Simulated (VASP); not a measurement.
# TaN (Fm-3m) in VASP: a series of runs

Aim: see how the results for TaN move with the level of theory and the settings. Levels: PBEsol+D3(BJ), revPBE+D3(BJ), LDA. Tasks: single point.

All numbers are computed with VASP 6.6.1; they aren't measurements. Logs are shortened: lines on timing, memory, paths and dates and some standing lists are left out, and cuts for length are marked.

## Step 1: The cell of the first run

It takes space group Fm-3m (No. 225, cubic). The conventional cell has a = 4.358 Å, b = 4.358 Å, c = 4.358 Å, α = 90.00°, β = 90.00°, γ = 90.00°. Ta (site symmetry m-3m) has 6 N at 2.18 Å within 2.9 Å. Within 2.9 Å of N (site symmetry m-3m) lie 6 Ta at 2.18 Å.

## Step 2: Single point, PBEsol+D3(BJ), collinear spin

The input, INCAR:

```
SYSTEM = TaN
PREC = Accurate ; ENCUT = 600
EDIFF = 1E-6 ; ISMEAR = 0
SIGMA = 0.05 ; LREAL = .False.
LASPH = .True. ; NELM = 200
ALGO = Normal ; ISIF = 2
LWAVE = .False. ; LCHARG = .False.
ISPIN = 2 ; MAGMOM = 0.05 0
LORBIT = 11 ; LMAXMIX = 4
GGA = PS ; IVDW = 12
NBANDS = 19 ; GGA_COMPAT = .False.
```

The input, KPOINTS:

```
regular mesh
0
Gamma
  10 10 10
  0 0 0
```

The input, POSCAR:

```
TaN
1.0
    0.0000000000      2.1790013101      2.1790013101
    2.1790013101      0.0000000000      2.1790013101
    2.1790013101      2.1790013101      0.0000000000
Ta N
1 1
Direct
    0.5000000000      0.5000000000      0.5000000000
    0.0000000000      0.0000000000      0.0000000000
```

Potentials or basis: VASP PAW PBE potentials, release 64 (Ta_pv, N).

Launch:

```sh
cat potpaw_PBE.64/Ta_pv/POTCAR potpaw_PBE.64/N/POTCAR > POTCAR
mpirun -np 1 vasp_std > vasp.out
```

OUTCAR:

```text
SYSTEM = TaN
   PREC = Accurate
   ENCUT = 600
   EDIFF = 1E-6
   ISMEAR = 0
   LREAL = .False.
   LASPH = .True.
   NELM = 200
   ISIF = 2
   ISPIN = 2
   LORBIT = 11
   GGA = PS
   IVDW = 12
 IVDW          = 12

 ion  position               nearest neighbor table
   1  0.500  0.500  0.500-   2 2.18   2 2.18   2 2.18   2 2.18   2 2.18   2 2.18
   2  0.000  0.000  0.000-   1 2.18   1 2.18   1 2.18   1 2.18   1 2.18   1 2.18

  LATTYP: Found a face centered cubic cell.
 ALAT       =     4.3580026202

  Lattice vectors:

 A1 = (   0.0000000000,   2.1790013101,   2.1790013101)
 A2 = (   2.1790013101,   0.0000000000,   2.1790013101)
 A3 = (   2.1790013101,   2.1790013101,   0.0000000000)

Analysis of symmetry for initial positions (statically):
=====================================================================
 Subroutine PRICEL returns:
 Original cell was already a primitive cell.

 Routine SETGRP: Setting up the symmetry group for a
 face centered cubic supercell.

 Subroutine GETGRP returns: Found 48 space group operations
 (whereof 48 operations were pure point group operations)
 out of a pool of 48 trial point group operations.

The static configuration has the point symmetry O_h .

Analysis of symmetry for dynamics (positions and initial velocities):
=====================================================================
 Subroutine PRICEL returns:
 Original cell was already a primitive cell.

 Routine SETGRP: Setting up the symmetry group for a
 face centered cubic supercell.

 Subroutine GETGRP returns: Found 48 space group operations
 (whereof 48 operations were pure point group operations)
 out of a pool of 48 trial point group operations.

The dynamic configuration has the point symmetry O_h .

Analysis of structural, dynamic, and magnetic symmetry:
=====================================================================
 Subroutine PRICEL returns:
 Original cell was already a primitive cell.

 Routine SETGRP: Setting up the symmetry group for a
 face centered cubic supercell.

 Subroutine GETGRP returns: Found 48 space group operations
 (whereof 48 operations were pure point group operations)
 out of a pool of 48 trial point group operations.

The overall configuration has the point symmetry O_h .

 Subroutine INISYM returns: Found 48 space group operations
 (whereof 48 operations are pure point group operations),
 and found     1 'primitive' translations

----------------------------------------------------------------------------------------

                                     Primitive cell

  volume of cell :      20.6920

  direct lattice vectors                    reciprocal lattice vectors
     0.000000000  2.179001310  2.179001310    -0.229462918  0.229462918  0.229462918
     2.179001310  0.000000000  2.179001310     0.229462918 -0.229462918  0.229462918
     2.179001310  2.179001310  0.000000000     0.229462918  0.229462918 -0.229462918

  length of vectors
     3.081573205  3.081573205  3.081573205     0.397441433  0.397441433  0.397441433

  position of ions in fractional coordinates (direct lattice)
     0.500000000  0.500000000  0.500000000
     0.000000000  0.000000000  0.000000000

  ion indices of the primitive-cell ions
   primitive index   ion index
                 1           1
                 2           2

----------------------------------------------------------------------------------------

 KPOINTS: regular mesh

Automatic generation of k-mesh.
 Grid dimensions read from file:
 generate k-points for:   10   10   10

 Generating k-lattice:

  Cartesian coordinates                     Fractional coordinates (reciprocal lattice)
    -0.022946292  0.022946292  0.022946292     0.100000000  0.000000000  0.000000000
     0.022946292 -0.022946292  0.022946292     0.000000000  0.100000000  0.000000000
     0.022946292  0.022946292 -0.022946292     0.000000000  0.000000000  0.100000000

  Length of vectors
     0.039744143  0.039744143  0.039744143

  Shift w.r.t. Gamma in fractional coordinates (k-lattice)
     0.000000000  0.000000000  0.000000000

 Subroutine IBZKPT returns following result:
 ===========================================

 Found     47 irreducible k-points:

 Following reciprocal coordinates:
            Coordinates               Weight
  0.000000  0.000000  0.000000      1.000000
  0.100000  0.000000  0.000000      8.000000
  0.200000  0.000000  0.000000      8.000000
  0.300000  0.000000  0.000000      8.000000
  0.400000  0.000000  0.000000      8.000000
  0.500000  0.000000  0.000000      4.000000
[... 16 lines left out ...]
  0.300000  0.300000  0.000000      6.000000
  0.400000  0.300000  0.000000     24.000000
 [... further k-points ...]
   k-points           NKPTS =     47   k-points in BZ     NKDIM =     47   number of bands    NBANDS=     19
   number of dos      NEDOS =    301   number of ions     NIONS =      2
   total plane-waves  NPLWV =  21952
   dimension x,y,z NGX =    28 NGY =   28 NGZ =   28
   dimension x,y,z NGXF=    56 NGYF=   56 NGZF=   56
   ions per type =               1   1
   NGX,Y,Z   is equivalent  to a cutoff of  15.11, 15.11, 15.11 a.u.
   NGXF,Y,Z  is equivalent  to a cutoff of  30.21, 30.21, 30.21 a.u.
 SYSTEM =  TaN
   PREC   = accura    normal or accurate (medium, high low for compatibility)
   ISTART =      0    job   : 0-new  1-cont  2-samecut
   ICHARG =      2    charge: 1-file 2-atom 10-const
   ISPIN  =      2    spin polarized calculation?
   LNONCOLLINEAR =      F non collinear calculations
   LSORBIT =      F    spin-orbit coupling
   LASPH  =      T    aspherical Exc in radial PAW
   ENCUT  =  600.0 eV  44.10 Ry    6.64 a.u.   6.15  6.15  6.15*2*pi/ulx,y,z
   NELM   =    200;   NELMIN=  2; NELMDL= -5     # of ELM steps
   EDIFF  = 0.1E-05   stopping-criterion for ELM
   LREAL  =      F    real-space projection
   EDIFFG = 0.1E-04   stopping-criterion for IOM
   NSW    =      0    number of steps for IOM
   IBRION =     -1    ionic relax: 0-MD 1-quasi-New 2-CG
   NFREE  =      0    steps in history (QN), initial steepest desc. (CG)
   ISIF   =      2    stress and relaxation
   ISYM   =      2    0-nonsym 1-usesym 2-fastsym
   POTIM  = 0.5000    time-step for ionic-motion
   TEBEG  =    0.0;   TEEND  =   0.0 temperature during run
   PSTRESS=    0.0 pullay stress
   NELECT =      16.0000    total number of electrons
   NUPDOWN=      -1.0000    fix difference up-down
   EMIN   =  10.00;   EMAX   =-10.00  energy-range for DOS
   EFERMI =   0.00;   METHOD = LEGACY
   ISMEAR =     0;   SIGMA  =   0.05  broadening in eV -4-tet -1-fermi 0-gaus
   EFERMI_NEDOS =   21; number of points for ismear=-14 and -15
   IALGO  =     38    algorithm
   IMIX   =      4    mixing-type and parameters
     AMIX     =   0.40;   BMIX     =  1.00
     AMIX_MAG =   1.60;   BMIX_MAG =  1.00
  volume/ion in A,a.u.               =      10.35        69.82
  Fermi-wavevector in a.u.,A,eV,Ry     =   1.502614  2.839528 30.719885  2.257848
  Thomas-Fermi vector in A             =   2.613831
   LORBIT       =     11    0 simple, 1 ext, 2 COOP (PROOUT), +10 PAW based schemes
   GGA     = PS    functional components
   LHFCALC =     F    Hartree Fock is set to
   AEXX    =    0.0000 exact exchange contribution
   IVDW    =    12    specifies the selected vdW correction
   LEPSILON=     F    determine dielectric tensor
   LRPA    =     F    only Hartree local field effects (RPA)
 spin polarized calculation
 Gauss-broadening in eV      SIGMA  =   0.05
  energy-cutoff  :      600.00
  volume of cell :       20.69
 maximum number of plane-waves:       701
 NGX is ok and might be reduce to    28

 number of electron      16.0000001 magnetization      -0.0001233

 number of electron      16.0000001 magnetization       0.0001456

 Free energy of the ion-electron system (eV)
  ---------------------------------------------------
  ext. energy  EPLUGINS =         0.00000000
  ---------------------------------------------------
  free energy    TOTEN  =       -23.22175214 eV

  energy without entropy =      -23.22057916  energy(sigma->0) =      -23.22116565

 E-fermi :   9.7296     XC(G=0): -13.7404

 val. band max:        9.7125573731   @ k =   0.0000   0.0000   0.0000
 cond. band min:       9.7520886563   @ k =  -0.3000   0.3000   0.1000
 fundamental gap:      0.0395312831
 Fermi energy:         9.7296193633

 spin component 1

 k-point     1 :       0.0000    0.0000    0.0000
  band No.  band energies     occupation
      1     -25.9802      1.00000
      2     -25.9802      1.00000
      3     -25.9802      1.00000
      4      -9.3356      1.00000
      5       5.8310      1.00000
      6       5.8310      1.00000
[... 11 lines left out ...]
     18      34.5086      0.00000
     19      36.8178      0.00000

 k-point     2 :       0.1000    0.0000    0.0000
  band No.  band energies     occupation
      1     -26.0789      1.00000
      2     -25.9890      1.00000
      3     -25.9890      1.00000
      4      -9.0789      1.00000
      5       4.6856      1.00000
      6       5.0377      1.00000
[... 11 lines left out ...]
     18      32.8791      0.00000
     19      37.2932      0.00000

 k-point     3 :       0.2000    0.0000    0.0000
  band No.  band energies     occupation
      1     -26.3287      1.00000
      2     -26.0119      1.00000
      3     -26.0119      1.00000
      4      -8.3802      1.00000
      5       2.8071      1.00000
      6       3.7925      1.00000
[... 434 lines left out ...]
      1     -26.5463      1.00000
      2     -26.1880      1.00000
      3     -26.1880      1.00000
      4      -7.8338      1.00000
      5       1.3574      1.00000
      6       4.7329      1.00000
[... 11 lines left out ...]
     18      26.1780      0.00000
     19      34.3447      0.00000

 k-point    24 :       0.4000    0.3000    0.0000
  band No.  band energies     occupation
      1     -26.6585      1.00000
      2     -26.2498      1.00000
      3     -26.2209      1.00000
      4      -7.7004      1.00000
      5       1.6066      1.00000
      6       3.6595      1.00000
[... 11 lines left out ...]
     18      28.4954      0.00000
     19      33.4020      0.00000

 [... further k-points ...]

 spin component 2

 k-point     1 :       0.0000    0.0000    0.0000
  band No.  band energies     occupation
      1     -25.9806      1.00000
      2     -25.9806      1.00000
      3     -25.9806      1.00000
      4      -9.3356      1.00000
      5       5.8310      1.00000
      6       5.8310      1.00000
[... 11 lines left out ...]
     18      34.5085      0.00000
     19      36.8178      0.00000

 k-point     2 :       0.1000    0.0000    0.0000
  band No.  band energies     occupation
      1     -26.0793      1.00000
      2     -25.9894      1.00000
      3     -25.9894      1.00000
      4      -9.0789      1.00000
      5       4.6856      1.00000
      6       5.0377      1.00000
[... 11 lines left out ...]
     18      32.8790      0.00000
     19      37.2931      0.00000

 k-point     3 :       0.2000    0.0000    0.0000
  band No.  band energies     occupation
      1     -26.3291      1.00000
      2     -26.0123      1.00000
      3     -26.0123      1.00000
      4      -8.3803      1.00000
      5       2.8070      1.00000
      6       3.7925      1.00000
[... 434 lines left out ...]
      1     -26.5466      1.00000
      2     -26.1883      1.00000
      3     -26.1883      1.00000
      4      -7.8338      1.00000
      5       1.3573      1.00000
      6       4.7329      1.00000
[... 11 lines left out ...]
     18      26.1780      0.00000
     19      34.3447      0.00000

 k-point    24 :       0.4000    0.3000    0.0000
  band No.  band energies     occupation
      1     -26.6588      1.00000
      2     -26.2502      1.00000
      3     -26.2213      1.00000
      4      -7.7004      1.00000
      5       1.6065      1.00000
      6       3.6595      1.00000
[... 11 lines left out ...]
     18      28.4953      0.00000
     19      33.4020      0.00000

 [... further k-points ...]

------------------------ aborting loop because EDIFF is reached ----------------------------------------

 Edisp (eV)   -0.95798

 E8    (eV) :    -0.6652

  FORCE on cell =-STRESS in cart. coord.  units (eV):
  Direction    XX          YY          ZZ          XY          YZ          ZX
  --------------------------------------------------------------------------------------
  -------------------------------------------------------------------------------------
  Total      -0.28331    -0.28331    -0.28331    -0.00000    -0.00000    -0.00000
  in kB     -21.93689   -21.93689   -21.93689    -0.00000    -0.00000    -0.00000
  external pressure =      -21.94 kB  Pullay stress =        0.00 kB

 VOLUME and BASIS-vectors are now :
 -----------------------------------------------------------------------------
  energy-cutoff  :      600.00
  volume of cell :       20.69
      direct lattice vectors                 reciprocal lattice vectors
     0.000000000  2.179001310  2.179001310    -0.229462918  0.229462918  0.229462918
     2.179001310  0.000000000  2.179001310     0.229462918 -0.229462918  0.229462918
     2.179001310  2.179001310  0.000000000     0.229462918  0.229462918 -0.229462918

 POSITION                                       TOTAL-FORCE (eV/Angst)
 -----------------------------------------------------------------------------------
      2.17900      2.17900      2.17900        -0.000000     -0.000000      0.000000
      0.00000      0.00000      0.00000         0.000000      0.000000     -0.000000
 -----------------------------------------------------------------------------------
    total drift:                                0.000000      0.000000      0.000000

  FREE ENERGIE OF THE ION-ELECTRON SYSTEM (eV)
  ---------------------------------------------------
  free  energy   TOTEN  =       -24.1797355370 eV

  energy  without entropy=      -24.1785625563  energy(sigma->0) =      -24.17914905

 total charge

# of ion       s       p       d       tot
------------------------------------------
    1        0.282   6.239   2.491   9.012
    2        1.221   2.541   0.000   3.762
--------------------------------------------------
tot          1.503   8.780   2.491  12.774

 magnetization (x)

# of ion       s       p       d       tot
------------------------------------------
    1       -0.000  -0.000  -0.000  -0.000
    2       -0.000   0.000   0.000   0.000
--------------------------------------------------
tot         -0.000   0.000  -0.000  -0.000
```

Wall time 50 s (1 thread of Intel Xeon 8481C, shared host); peak memory 0.21 GiB.

Results:

| Property | Result |
| --- | --- |
| Free energy | -24.1797 eV |
| Pressure | -2.2 GPa |
| Band gap on the k mesh | zero (filled and empty bands overlap) |
| Net moment | 0.00 μB per cell |
| Valence electrons inside the program's atomic spheres | Ta 9.01; N 3.76 |
| Dispersion energy per atom | -0.479 eV |

Levels at points of the mesh, in eV from the Fermi level:
Spin up:
```tsv
k point	band 6	band 7	band 8	band 9	band 10	band 11
(0.00, 0.00, 0.00)	-3.90	-3.90	-2.25	-2.25	-2.25	-0.02
(0.50, 0.00, 0.00)	-7.82	-7.82	1.94	1.94	2.05	3.85
(0.50, 0.50, 0.00)	-5.74	-4.71	-4.71	2.13	3.67	3.67
```
Spin down:
| k point | band 6 | band 7 | band 8 | band 9 | band 10 | band 11 |
| --- | --- | --- | --- | --- | --- | --- |
| (0.00, 0.00, 0.00) | -3.90 | -3.90 | -2.25 | -2.25 | -2.25 | -0.02 |
| (0.50, 0.00, 0.00) | -7.82 | -7.82 | 1.94 | 1.94 | 2.05 | 3.85 |
| (0.50, 0.50, 0.00) | -5.74 | -4.71 | -4.71 | 2.13 | 3.67 | 3.67 |

Caveat: the PAW data sets were made with another functional, which shifts forces and pressure a little; spin-orbit coupling is left out, which moves the levels of the heavy elements.

(Part 1 of 2 ends here.)

The gap in the log of VASP goes by the Fermi energy; the results here count the filled bands.